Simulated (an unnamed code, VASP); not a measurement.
# HfC in VASP and in the unnamed code

```xyz
18
Lattice="3.2581 0.0000 0.0000 0.0000 3.2581 0.0000 0.0000 0.0000 34.4306" Properties=species:S:1:pos:R:3 pbc="T T T"
Hf    3.2581    0.0000    8.0824
Hf    1.6290    1.6290   10.3282
Hf    3.2581    0.0000   12.6157
Hf    1.6290    1.6290   14.9159
Hf    3.2581    0.0000   17.2153
Hf    1.6290    1.6290   19.5147
Hf    3.2581    0.0000   21.8149
Hf    1.6290    1.6290   24.1023
Hf    3.2581    0.0000   26.3482
C     1.6290    1.6290    7.9946
C     3.2581    0.0000   10.2867
C     1.6290    1.6290   12.5954
C     3.2581    0.0000   14.9079
C     1.6290    1.6290   17.2153
C     3.2581    0.0000   19.5226
C     1.6290    1.6290   21.8351
C     3.2581    0.0000   24.1439
C     1.6290    1.6290   26.4360
```

Alike in both runs: functional PBEsol; k mesh 10 × 10 × 1; occupations gaussian, width 0.1 eV; no spin polarisation.

The unnamed code relaxed the structure, and its values are those at the end. VASP's run is a single point on that final structure, the one shown.

|  | VASP | unnamed code |
| --- | --- | --- |
| version | VASP 6.6.1 | unnamed code |
| potentials or method | VASP PAW PBE potentials, release 64 (Hf_pv, C) | plane-wave PAW, scalar-relativistic |
| plane-wave cutoff (eV) | 520 | 420 |
| valence electrons in the cell | 126 | 270 |

|  | VASP | unnamed code | unnamed code less VASP |
| --- | --- | --- | --- |
| rms of the force components (eV/Å) | 0.010 | 0.001 | -0.0089 |

VASP's potentials were made for PBE, not for PBEsol, and the unnamed code warns of the same on its side. The functional is the same, so the differences come from potentials, cutoffs and numerics. VASP's potentials hold 126 valence electrons a cell and the unnamed code's 270, so a difference there can come from the potentials and not from the codes. The unnamed code's warnings: bands unlocked at the loops exit, vacuum below fermi.

Neither program's run includes spin-orbit coupling.

Run times:

- unnamed code: 7.2 min of wall time on 4 threads of an Intel Xeon at 2.6 GHz (Ice Lake), started by `dft run input.yaml --threads 4 --pin off --max-ram 6144MiB --backend cpu --events-out ev --progress --plain --runs-dir out`.

Each time is that of a single run on a shared host, so it is rough. The unnamed code's time covers its whole relaxation, of 6 steps. The unnamed code was a development build.
